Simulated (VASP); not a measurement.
Be24N, 25 atoms in the cell. The cell holds a slab with vacuum, 25 atoms: a = 4.525 Å, b = 7.134 Å, c = 19.869 Å, α = 90.00°, β = 90.00°, γ = 90.00°. 

| Quantity | Value |
| --- | --- |
| Program | VASP 6.6.1 |
| Task | single point |
| Functional | PBE |
| Potentials or basis | VASP PAW PBE potentials, release 64 (Be, N) |
| Cutoff | 520 eV |
| k mesh | 6 × 4 × 1 |
| Occupations | gaussian, width 0.1 eV |
| Spin | no spin polarisation |
| Dipole correction | yes |
| Further INCAR settings | LREAL = Auto; ALGO = Normal; EDIFF = 1e-06; NBANDS = 44 |

Potentials or basis: VASP PAW PBE potentials, release 64 (Be, N).

Run with:

```bash
$ cat potpaw_PBE.64/Be/POTCAR potpaw_PBE.64/N/POTCAR > POTCAR
$ mpirun -np 1 vasp_std > vasp.out
```

Hardware: 1 thread of Intel(R) Xeon(R) Platinum 8488C (Sapphire Rapids), with other jobs on the host.

**Question.** Estimate the wall time of this run.

**Answer.** Wall time 15 min on 1 thread of Intel(R) Xeon(R) Platinum 8488C (Sapphire Rapids), with other jobs on the host, peak memory 0.69 GiB. Counts: scf iterations 26, k points 12.
